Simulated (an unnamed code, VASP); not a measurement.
One calculation of RbSi2, two programs

File INCAR:

```
ALGO = Normal
EDIFF = 1E-6
EDIFFG = -0.04
ENCUT = 600
GGA = PE
IBRION = 2
ISIF = 3
ISMEAR = 0
LASPH = True
LCHARG = False
LREAL = False
LWAVE = False
NELM = 80
NSW = 90
PREC = Accurate
SIGMA = 0.1
```

Contents of KPOINTS:

```
k-points
0
Gamma
  6 6 2
```

The input POSCAR:

```
RbSi2
1.0
    4.2724071200      0.0000000000      0.0000000000
   -2.1362035600      3.7000131000      0.0000000000
    0.0000000000      0.0000000000      8.1443781700
Rb Si
1 2
Direct
    0.0000000000      0.0000000000      0.0000000000
    0.3333333300      0.6666666700      0.3557395100
    0.6666666700      0.3333333300      0.6442604900
```

Input for the unnamed code:

```yaml
crystal:
  lattice:
    - [4.27240712, 0.0, 0.0]
    - [-2.13620356, 3.7000131, 0.0]
    - [0.0, 0.0, 8.14437817]
  atoms:
    - { symbol: Rb, position: [0.0, 0.0, 0.0] }
    - { symbol: Si, position: [0.33333333, 0.66666667, 0.35573951] }
    - { symbol: Si, position: [0.66666667, 0.33333333, 0.64426049] }
basis:
  ecutwfc: 420
kpoints:
  mp_grid: { grid: [6, 6, 2] }
hamiltonian:
  xc: pbe
scf:
  occupations: { method: gaussian, width: 0.1 }
  lower_state_search: "off"
output:
  forces: true
  stress: true
  eigenvalues: true
relax:
  adjacent_minimum: "off"
  f_tol: 0.04
  max_steps: 70
  cell: { stress_tol: 0.4 }
```

Alike in both runs: task relaxation of cell and atoms; functional PBE; k mesh 6 × 6 × 2; occupations gaussian, width 0.1 eV; no spin polarisation.

|  | VASP | unnamed code |
| --- | --- | --- |
| version | VASP 6.6.1 | unnamed code |
| potentials or method | VASP PAW PBE potentials, release 64 (Rb_sv, Si), cutoff 600 eV | scalar-relativistic, plane waves, PAW |
| valence electrons in the cell | 17 | 17 |

```tsv
	VASP	unnamed code	unnamed code less VASP
gap on the k mesh at the Fermi level, each at its own relaxed structure (eV)	none	none	-
relaxed volume (Å³/atom)	27.75	27.66	-0.092
relaxed cell length with the largest relative difference (Å)	6.102	6.078	-0.0247
```

A gap of «none» marks a metal or a gap that the smearing closes.

The k mesh is coarse, so the values compare programs but aren't converged. Noted on VASP's run: the volume moved by over 15 %.

Run times:

- unnamed code: 19 s of wall time on 1 thread of an AMD EPYC 7R43 (Zen 3), started by `dft run input.yaml --threads 1 --pin off --max-ram 2048MiB --backend cpu --events-out ev --progress --plain --runs-dir out`.

Each run was timed once on a shared host, so it is rough. The unnamed code's time covers its whole relaxation, of 10 steps. The unnamed code was a development build.
